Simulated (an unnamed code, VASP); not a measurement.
# ZnF2 in VASP and in the unnamed code

```xyz
6
Lattice="4.6798 0.0000 0.0000 0.0000 4.6798 0.0000 0.0000 0.0000 3.1110" Properties=species:S:1:pos:R:3 pbc="T T T"
Zn    0.0000    0.0000    0.0000
Zn    2.3399    2.3399    1.5555
F     1.4169    1.4169    0.0000
F     0.9230    3.7568    1.5555
F     3.2629    3.2629    0.0000
F     3.7568    0.9230    1.5555
```

Change from the starting cell: volume scaled by 0.985, atoms relaxed by PAW.

Alike in both runs: functional r2SCAN; k mesh 4 × 4 × 6; no spin polarisation.

The unnamed code relaxed the structure, and its values are those at the end. VASP's run is a single point on that final structure, the one shown.

|  | VASP | unnamed code |
| --- | --- | --- |
| version | VASP 6.6.1 | unnamed code |
| potentials or method | VASP PAW PBE potentials, release 64 (Zn, F) | PAW with the unnamed code's default frozen-core files, scalar-relativistic |
| plane-wave cutoff (eV) | 660 | 500 |
| occupations | gaussian, width 0.01 eV | fixed |
| valence electrons in the cell | 52 | 52 |

|  | VASP | unnamed code | unnamed code less VASP |
| --- | --- | --- | --- |
| gap on the k mesh at the Fermi level (eV) | 4.23 | 4.29 | +0.060 |
| pressure (GPa) | 2.3 | 1.9 | -0.39 |
| rms of the force components (eV/Å) | 0.006 | 0.000 | -0.0063 |

VASP's potentials were made for PBE, not for r2SCAN. The unnamed code's warnings: stress scf threshold loose.

How long it took:

- unnamed code: 18 s of wall time on 2 threads of an Arm Neoverse V1, started by `dft run input.yaml --threads 2 --pin off --max-ram 6144MiB --backend cpu --events-out ev --progress --plain --runs-dir out`.

Each time is that of a single run on a host shared with other jobs, which can slow it. The unnamed code's time covers its whole relaxation, of 4 steps. The unnamed code was a development build.
